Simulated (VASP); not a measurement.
# P (Pm-3m) in VASP: notebook

P is run at these levels: r2SCAN+rVV10; tasks: single point.

Everything below comes from runs of VASP 6.6.1. Logs are shortened: lines on timing, memory, paths and dates and some standing lists are left out, and cuts for length are marked.

### Step 1. The cell of the first run

Symmetry: Pm-3m, No. 221, cubic system. Conventional cell: a = 1.964 Å, b = 1.964 Å, c = 1.964 Å, α = 90.00°, β = 90.00°, γ = 90.00°. P (site symmetry m-3m) has 6 P at 1.96 Å within 2.6 Å.

This isn't the form of P at room conditions, which is orthorhombic.

### Step 2. Single point, r2SCAN+rVV10

POSCAR

```
P
1.0
    1.9637635936      0.0000000000      0.0000000000
    0.0000000000      1.9637635936      0.0000000000
    0.0000000000      0.0000000000      1.9637635936
P
1
Direct
    0.0000000000      0.0000000000      0.0000000000
```

INCAR.step1

```
SYSTEM = P
PREC = Accurate
ENCUT = 550
ISMEAR = 0
SIGMA = 0.1
LREAL = .FALSE.
LASPH = .TRUE.
NELM = 120
NBANDS = 8
GGA = PE
ALGO = Normal
EDIFF = 1E-5
LWAVE = .TRUE.
LCHARG = .FALSE.
GGA_COMPAT = .FALSE.
```

INCAR.step2

```
SYSTEM = P
PREC = Accurate
ENCUT = 550
EDIFF = 1E-6
ISMEAR = 0
SIGMA = 0.1
LREAL = .FALSE.
LASPH = .TRUE.
NELM = 120
ALGO = Normal
ISIF = 2
LWAVE = .FALSE.
LCHARG = .TRUE.
METAGGA = R2SCAN
LMIXTAU = .TRUE.
LUSE_VDW = .TRUE.
IVDW_NL = 2
BPARAM = 11.95
CPARAM = 0.0093
LELF = .TRUE.
LVHAR = .TRUE.
NBANDS = 8
ISTART = 1
GGA_COMPAT = .FALSE.
```

KPOINTS

```
Automatic mesh
0
G
  20 20 20
  0 0 0
```

Potentials or basis: VASP PAW PBE potentials, release 64 (P).

On the command line:

```bash
> cat potpaw_PBE.64/P/POTCAR > POTCAR
> cp INCAR.step1 INCAR
> mpirun -np 1 vasp_std > vasp.out
> cp INCAR.step2 INCAR
> mpirun -np 1 vasp_std > vasp.out
```

OUTCAR:

```text
SYSTEM = P
   PREC = Accurate
   ENCUT = 550
   EDIFF = 1E-6
   ISMEAR = 0
   LREAL = .FALSE.
   LASPH = .TRUE.
   NELM = 120
   ISIF = 2
   METAGGA = R2SCAN
   IVDW_NL = 2
   BPARAM = 11.95
   ISTART = 1

 ion  position               nearest neighbor table
   1  0.000  0.000  0.000-

  LATTYP: Found a simple cubic cell.
 ALAT       =     1.9637635936

  Lattice vectors:

 A1 = (   1.9637635936,   0.0000000000,   0.0000000000)
 A2 = (   0.0000000000,   1.9637635936,   0.0000000000)
 A3 = (   0.0000000000,   0.0000000000,   1.9637635936)

Analysis of symmetry for initial positions (statically):
=====================================================================
 Subroutine PRICEL returns:
 Original cell was already a primitive cell.

 Routine SETGRP: Setting up the symmetry group for a
 simple cubic supercell.

 Subroutine GETGRP returns: Found 48 space group operations
 (whereof 48 operations were pure point group operations)
 out of a pool of 48 trial point group operations.

The static configuration has the point symmetry O_h .

Analysis of symmetry for dynamics (positions and initial velocities):
=====================================================================
 Subroutine PRICEL returns:
 Original cell was already a primitive cell.

 Routine SETGRP: Setting up the symmetry group for a
 simple cubic supercell.

 Subroutine GETGRP returns: Found 48 space group operations
 (whereof 48 operations were pure point group operations)
 out of a pool of 48 trial point group operations.

The dynamic configuration has the point symmetry O_h .

 Subroutine INISYM returns: Found 48 space group operations
 (whereof 48 operations are pure point group operations),
 and found     1 'primitive' translations

----------------------------------------------------------------------------------------

                                     Primitive cell

  volume of cell :       7.5730

  direct lattice vectors                    reciprocal lattice vectors
     1.963763594  0.000000000  0.000000000     0.509226265  0.000000000  0.000000000
     0.000000000  1.963763594  0.000000000     0.000000000  0.509226265  0.000000000
     0.000000000  0.000000000  1.963763594     0.000000000  0.000000000  0.509226265

  length of vectors
     1.963763594  1.963763594  1.963763594     0.509226265  0.509226265  0.509226265

  position of ions in fractional coordinates (direct lattice)
     0.000000000  0.000000000  0.000000000

  ion indices of the primitive-cell ions
   primitive index   ion index
                 1           1

----------------------------------------------------------------------------------------

 KPOINTS: Automatic mesh

Automatic generation of k-mesh.
 Grid dimensions read from file:
 generate k-points for:   20   20   20

 Generating k-lattice:

  Cartesian coordinates                     Fractional coordinates (reciprocal lattice)
     0.025461313  0.000000000  0.000000000     0.050000000  0.000000000  0.000000000
     0.000000000  0.025461313  0.000000000     0.000000000  0.050000000  0.000000000
     0.000000000  0.000000000  0.025461313     0.000000000  0.000000000  0.050000000

  Length of vectors
     0.025461313  0.025461313  0.025461313

  Shift w.r.t. Gamma in fractional coordinates (k-lattice)
     0.000000000  0.000000000  0.000000000

 Subroutine IBZKPT returns following result:
 ===========================================

 Found    286 irreducible k-points:

 Following reciprocal coordinates:
            Coordinates               Weight
  0.000000  0.000000  0.000000      1.000000
  0.050000  0.000000  0.000000      6.000000
  0.100000  0.000000  0.000000      6.000000
  0.150000  0.000000  0.000000      6.000000
  0.200000  0.000000  0.000000      6.000000
  0.250000  0.000000  0.000000      6.000000
[... 16 lines left out ...]
  0.150000  0.100000  0.000000     24.000000
  0.200000  0.100000  0.000000     24.000000
 [... further k-points ...]
   k-points           NKPTS =    286   k-points in BZ     NKDIM =    286   number of bands    NBANDS=      8
   number of dos      NEDOS =    301   number of ions     NIONS =      1
   total plane-waves  NPLWV =   4096
   dimension x,y,z NGX =    16 NGY =   16 NGZ =   16
   dimension x,y,z NGXF=    32 NGYF=   32 NGZF=   32
   ions per type =               1
   NGX,Y,Z   is equivalent  to a cutoff of  13.55, 13.55, 13.55 a.u.
   NGXF,Y,Z  is equivalent  to a cutoff of  27.09, 27.09, 27.09 a.u.
 SYSTEM =  P
   PREC   = accura    normal or accurate (medium, high low for compatibility)
   ISTART =      1    job   : 0-new  1-cont  2-samecut
   ICHARG =      0    charge: 1-file 2-atom 10-const
   ISPIN  =      1    spin polarized calculation?
   LNONCOLLINEAR =      F non collinear calculations
   LSORBIT =      F    spin-orbit coupling
   LASPH  =      T    aspherical Exc in radial PAW
   ENCUT  =  550.0 eV  40.42 Ry    6.36 a.u.   3.76  3.76  3.76*2*pi/ulx,y,z
   NELM   =    120;   NELMIN=  2; NELMDL=  0     # of ELM steps
   EDIFF  = 0.1E-05   stopping-criterion for ELM
   LREAL  =      F    real-space projection
   EDIFFG = 0.1E-04   stopping-criterion for IOM
   NSW    =      0    number of steps for IOM
   IBRION =     -1    ionic relax: 0-MD 1-quasi-New 2-CG
   NFREE  =      0    steps in history (QN), initial steepest desc. (CG)
   ISIF   =      2    stress and relaxation
   ISYM   =      2    0-nonsym 1-usesym 2-fastsym
   POTIM  = 0.5000    time-step for ionic-motion
   TEBEG  =    0.0;   TEEND  =   0.0 temperature during run
   PSTRESS=    0.0 pullay stress
   NELECT =       5.0000    total number of electrons
   NUPDOWN=      -1.0000    fix difference up-down
   EMIN   =  10.00;   EMAX   =-10.00  energy-range for DOS
   EFERMI =   0.00;   METHOD = LEGACY
   ISMEAR =     0;   SIGMA  =   0.10  broadening in eV -4-tet -1-fermi 0-gaus
   EFERMI_NEDOS =   21; number of points for ismear=-14 and -15
   IALGO  =     38    algorithm
   IMIX   =      4    mixing-type and parameters
     AMIX     =   0.40;   BMIX     =  1.00
     AMIX_MAG =   1.60;   BMIX_MAG =  1.00
  volume/ion in A,a.u.               =       7.57        51.11
  Fermi-wavevector in a.u.,A,eV,Ry     =   1.425528  2.693857 27.648792  2.032129
  Thomas-Fermi vector in A             =   2.545902
   LORBIT       =      0    0 simple, 1 ext, 2 COOP (PROOUT), +10 PAW based schemes
   METAGGA = R2SCAN    functional components
   LHFCALC =     F    Hartree Fock is set to
   AEXX    =    0.0000 exact exchange contribution
   IVDW_NL    =     2    kernel type
   BPARAM     =11.9500
   IVDW    =     0    specifies the selected vdW correction
   LEPSILON=     F    determine dielectric tensor
   LRPA    =     F    only Hartree local field effects (RPA)
 non-spin polarized calculation
 Gauss-broadening in eV      SIGMA  =   0.10
  energy-cutoff  :      550.00
  volume of cell :        7.57
 maximum number of plane-waves:       251
 NGX is ok and might be reduce to    16

 number of electron       5.0000001 magnetization

 Free energy of the ion-electron system (eV)
  ---------------------------------------------------
  ext. energy  EPLUGINS =         0.00000000
  ---------------------------------------------------
  free energy    TOTEN  =        -5.10862311 eV

  energy without entropy =       -5.10619973  energy(sigma->0) =       -5.10741142

 E-fermi :  20.9516     XC(G=0): -15.3299

 val. band max:       20.9510800075   @ k =   0.3500   0.2500   0.1500
 cond. band min:      20.9546313294   @ k =   0.1500   0.1000   0.0000
 fundamental gap:      0.0035513219
 Fermi energy:        20.9516343711

 k-point     1 :       0.0000    0.0000    0.0000
  band No.  band energies     occupation
      1      -4.6008      2.00000
      2      27.2811      0.00000
      3      27.2811      0.00000
      4      31.8585      0.00000
      5      31.8585      0.00000
      6      31.8585      0.00000
      7      48.0018      0.00000
      8      59.4298      0.00000

 k-point     2 :       0.0500    0.0000    0.0000
  band No.  band energies     occupation
      1      -4.5046      2.00000
      2      25.9607      0.00000
      3      27.3612      0.00000
      4      31.9354      0.00000
      5      31.9354      0.00000
      6      33.0955      0.00000
      7      48.2808      0.00000
      8      58.6306      0.00000

 k-point     3 :       0.1000    0.0000    0.0000
  band No.  band energies     occupation
      1      -4.2163      2.00000
      2      23.5315      0.00000
      3      27.5983      0.00000
      4      32.1660      0.00000
      5      32.1660      0.00000
      6      35.2605      0.00000
      7      49.1198      0.00000
      8      56.7277      0.00000

 k-point     4 :       0.1500    0.0000    0.0000
  band No.  band energies     occupation
      1      -3.7368      2.00000
      2      20.9112      1.43235
      3      27.9861      0.00000
      4      32.5509      0.00000
      5      32.5509      0.00000
      6      37.4140      0.00000
      7      50.5048      0.00000
      8      54.3946      0.00000

 k-point     5 :       0.2000    0.0000    0.0000
  band No.  band energies     occupation
      1      -3.0679      2.00000
      2      18.2911      2.00000
      3      28.5118      0.00000
      4      33.0906      0.00000
      5      33.0906      0.00000
      6      39.3710      0.00000
      7      51.9669      0.00000
      8      51.9673      0.00000
[... 177 lines left out ...]
 k-point    22 :       0.1000    0.1000    0.0000
  band No.  band energies     occupation
      1      -3.8324      2.00000
      2      22.9150      0.00000
      3      25.1484      0.00000
      4      32.4731      0.00000
      5      33.3184      0.00000
      6      37.6104      0.00000
      7      49.9290      0.00000
      8      53.5844      0.00000

 k-point    23 :       0.1500    0.1000    0.0000
  band No.  band energies     occupation
      1      -3.3539      2.00000
      2      20.9546      0.96619
      3      24.9678      0.00000
      4      32.8574      0.00000
      5      33.8516      0.00000
      6      39.6766      0.00000
      7      50.2282      0.00000
      8      51.9342      0.00000

 k-point    24 :       0.2000    0.1000    0.0000
  band No.  band energies     occupation
      1      -2.6863      2.00000
      2      18.5060      2.00000
      3      25.3933      0.00000
      4      33.3962      0.00000
      5      34.4119      0.00000
      6      41.6506      0.00000
      7      48.2392      0.00000
      8      52.1142      0.00000

 [... further k-points ...]

------------------------ aborting loop because EDIFF is reached ----------------------------------------

  FORCE on cell =-STRESS in cart. coord.  units (eV):
  Direction    XX          YY          ZZ          XY          YZ          ZX
  --------------------------------------------------------------------------------------
  -------------------------------------------------------------------------------------
  Total       13.9810839     13.9810839     13.9810839      0.0000000     -0.0000000      0.0000000
  in kB     2957.9022008   2957.9022008   2957.9022008      0.0000000     -0.0000000      0.0000000
  external PRESSURE =    2957.9022008 kB  Pullay stress =       0.0000000 kB

 VOLUME and BASIS-vectors are now :
 -----------------------------------------------------------------------------
  energy-cutoff  :      550.00
  volume of cell :        7.57
      direct lattice vectors                 reciprocal lattice vectors
     1.963763594  0.000000000  0.000000000     0.509226265  0.000000000  0.000000000
     0.000000000  1.963763594  0.000000000     0.000000000  0.509226265  0.000000000
     0.000000000  0.000000000  1.963763594     0.000000000  0.000000000  0.509226265

 POSITION                                       TOTAL-FORCE (eV/Angst)
 -----------------------------------------------------------------------------------
      0.00000      0.00000      0.00000         0.000000      0.000000      0.000000
 -----------------------------------------------------------------------------------
    total drift:                               -0.000000      0.000000      0.000000

  FREE ENERGIE OF THE ION-ELECTRON SYSTEM (eV)
  ---------------------------------------------------
  free  energy   TOTEN  =        -5.1086231112 eV

  energy  without entropy=       -5.1061997296  energy(sigma->0) =       -5.10741142
```

It took 46 s on 1 thread of Intel Xeon 8259CL, shared host; peak memory 0.16 GiB.

What came out:

| Item | Value |
| --- | --- |
| Free energy | -5.1086 eV |
| Pressure | 295.8 GPa |
| Band gap on the k mesh | zero (an odd number of electrons rules out a gap without spin polarisation) |

Levels at points of the mesh, in eV from the Fermi level:
| k point | band 1 | band 2 | band 3 | band 4 | band 5 |
| --- | --- | --- | --- | --- | --- |
| (0.00, 0.00, 0.00) | -25.55 | 6.33 | 6.33 | 10.91 | 10.91 |
| (0.50, 0.00, 0.00) | -16.56 | -15.80 | 11.03 | 18.25 | 18.25 |
| (0.50, 0.50, 0.00) | -8.82 | -8.82 | -6.09 | -3.79 | 24.02 |
| (0.50, 0.50, 0.50) | -1.92 | -1.92 | -1.92 | 2.31 | 2.31 |

Caveat: the cell stands under pressure; the PAW data sets were made with another functional, which shifts forces and pressure a little; an odd number of electrons without spin polarisation forces a metal; a magnetic or distorted state may lie lower.

### Step 3. Single point, r2SCAN+rVV10

This run uses another cell than the first one, of 8.45 Å³/atom.

POSCAR

```
P
1.0
    2.0369286732      0.0000000000      0.0000000000
    0.0000000000      2.0369286732      0.0000000000
    0.0000000000      0.0000000000      2.0369286732
P
1
Direct
    0.0000000000      0.0000000000      0.0000000000
```

INCAR.step1

```
PREC = Accurate ; ENCUT = 550
ISMEAR = 0 ; SIGMA = 0.1
LREAL = F ; LASPH = T
NELM = 120 ; NBANDS = 8
GGA = PE ; ALGO = Normal
EDIFF = 1E-5 ; LWAVE = T
LCHARG = F ; GGA_COMPAT = F
```

INCAR.step2

```
PREC = Accurate ; ENCUT = 550
EDIFF = 1E-6 ; ISMEAR = 0
SIGMA = 0.1 ; LREAL = F
LASPH = T ; NELM = 120
ALGO = Normal ; ISIF = 2
LWAVE = F ; LCHARG = F
METAGGA = R2SCAN ; LMIXTAU = T
LUSE_VDW = T ; IVDW_NL = 2
BPARAM = 11.95 ; CPARAM = 0.0093
NBANDS = 8 ; ISTART = 1
GGA_COMPAT = F
```

KPOINTS

```
regular mesh
0
Gamma
  20 20 20
```

Potentials or basis: VASP PAW PBE potentials, release 64 (P).

On the command line:

```bash
> cat potpaw_PBE.64/P/POTCAR > POTCAR
> cp INCAR.step1 INCAR
> mpirun -np 1 vasp_std > vasp.out
> cp INCAR.step2 INCAR
> mpirun -np 1 vasp_std > vasp.out
```

OUTCAR:

```text
PREC = Accurate
   ENCUT = 550
   EDIFF = 1E-6
   ISMEAR = 0
   LREAL = F
   LASPH = T
   NELM = 120
   ISIF = 2
   METAGGA = R2SCAN
   IVDW_NL = 2
   BPARAM = 11.95
   ISTART = 1

 ion  position               nearest neighbor table
   1  0.000  0.000  0.000-

  LATTYP: Found a simple cubic cell.
 ALAT       =     2.0369286732

  Lattice vectors:

 A1 = (   2.0369286732,   0.0000000000,   0.0000000000)
 A2 = (   0.0000000000,   2.0369286732,   0.0000000000)
 A3 = (   0.0000000000,   0.0000000000,   2.0369286732)

Analysis of symmetry for initial positions (statically):
=====================================================================
 Subroutine PRICEL returns:
 Original cell was already a primitive cell.

 Routine SETGRP: Setting up the symmetry group for a
 simple cubic supercell.

 Subroutine GETGRP returns: Found 48 space group operations
 (whereof 48 operations were pure point group operations)
 out of a pool of 48 trial point group operations.

The static configuration has the point symmetry O_h .

[... 162 lines left out ...]

 val. band max:       18.7816861914   @ k =   0.1500   0.0500   0.0000
 cond. band min:      18.7994166706   @ k =   0.1500   0.1000   0.0000
 fundamental gap:      0.0177304792
 Fermi energy:        18.7828774544

 k-point     1 :       0.0000    0.0000    0.0000
  band No.  band energies     occupation
      1      -5.2613      2.00000
      2      25.1690      0.00000
      3      25.1690      0.00000
      4      28.4321      0.00000
      5      28.4321      0.00000
      6      28.4321      0.00000
      7      43.4493      0.00000
      8      54.5305      0.00000
[... 243 lines left out ...]
 k-point    24 :       0.2000    0.1000    0.0000
  band No.  band energies     occupation
      1      -3.4819      2.00000
      2      16.4602      2.00000
      3      22.9928      0.00000
      4      29.8880      0.00000
      5      31.2963      0.00000
      6      38.0075      0.00000
      7      44.1510      0.00000
      8      47.7992      0.00000

 [... further k-points ...]

------------------------ aborting loop because EDIFF is reached ----------------------------------------

  FORCE on cell =-STRESS in cart. coord.  units (eV):
  Direction    XX          YY          ZZ          XY          YZ          ZX
  --------------------------------------------------------------------------------------
  -------------------------------------------------------------------------------------
  Total       10.3950379     10.3950379     10.3950379     -0.0000000      0.0000000     -0.0000000
  in kB     1970.6486271   1970.6486271   1970.6486271     -0.0000000      0.0000000     -0.0000000
  external PRESSURE =    1970.6486271 kB  Pullay stress =       0.0000000 kB

 VOLUME and BASIS-vectors are now :
 -----------------------------------------------------------------------------
  energy-cutoff  :      550.00
  volume of cell :        8.45
      direct lattice vectors                 reciprocal lattice vectors
     2.036928673  0.000000000  0.000000000     0.490935207  0.000000000  0.000000000
     0.000000000  2.036928673  0.000000000     0.000000000  0.490935207  0.000000000
     0.000000000  0.000000000  2.036928673     0.000000000  0.000000000  0.490935207

 POSITION                                       TOTAL-FORCE (eV/Angst)
 -----------------------------------------------------------------------------------
      0.00000      0.00000      0.00000         0.000000      0.000000      0.000000
 -----------------------------------------------------------------------------------
    total drift:                                0.000000      0.000000     -0.000000

  FREE ENERGIE OF THE ION-ELECTRON SYSTEM (eV)
  ---------------------------------------------------
  free  energy   TOTEN  =        -6.4419517919 eV

  energy  without entropy=       -6.4394623854  energy(sigma->0) =       -6.44070709
```

OSZICAR.step1:

```text
N       E                     dE             d eps       ncg     rms          rms(c)
DAV:   1     0.172000768198E+01    0.17200E+01   -0.26320E+03  5384   0.505E+02
DAV:   2    -0.293191609027E+01   -0.46519E+01   -0.44838E+01  6616   0.506E+01
DAV:   3    -0.295504860846E+01   -0.23133E-01   -0.23118E-01  4944   0.377E+00
DAV:   4    -0.295506323381E+01   -0.14625E-04   -0.14624E-04  7264   0.100E-01
DAV:   5    -0.295506323942E+01   -0.56065E-08   -0.65707E-08  4992   0.113E-03    0.121E+01
DAV:   6    -0.291111326052E+01    0.43950E-01   -0.11657E-02  5496   0.596E-01    0.736E+00
DAV:   7    -0.289062367428E+01    0.20490E-01   -0.17495E-02  5264   0.781E-01    0.147E-01
DAV:   8    -0.289044593316E+01    0.17774E-03   -0.24611E-04  5328   0.113E-01    0.558E-02
DAV:   9    -0.289043426979E+01    0.11663E-04   -0.38206E-05  6008   0.372E-02    0.266E-02
DAV:  10    -0.289043462778E+01   -0.35799E-06   -0.16288E-06  2688   0.813E-03
   1 F= -.28904346E+01 E0= -.28895610E+01  d E =-.174727E-02
```

Wall time 46 s (1 thread of Intel Xeon 8259CL, shared host); peak memory 0.16 GiB.

What came out:

* Free energy: -6.4420 eV
* Pressure: 197.1 GPa
* Band gap on the k mesh: zero (an odd number of electrons rules out a gap without spin polarisation)

Levels at points of the mesh, in eV from the Fermi level:
| k point | band 1 | band 2 | band 3 | band 4 | band 5 |
| --- | --- | --- | --- | --- | --- |
| (0.00, 0.00, 0.00) | -24.04 | 6.39 | 6.39 | 9.65 | 9.65 |
| (0.50, 0.00, 0.00) | -15.95 | -14.59 | 10.65 | 16.04 | 16.04 |
| (0.50, 0.50, 0.00) | -8.37 | -8.37 | -6.57 | -2.81 | 22.63 |
| (0.50, 0.50, 0.50) | -2.27 | -2.27 | -2.27 | 2.78 | 2.78 |

Caveat: the cell stands under pressure; the PAW data sets were made with another functional, which shifts forces and pressure a little; an odd number of electrons without spin polarisation forces a metal; a magnetic or distorted state may lie lower.

[end of part 1 of 2]

The gap in the log of VASP goes by the Fermi energy; the results here count the filled bands.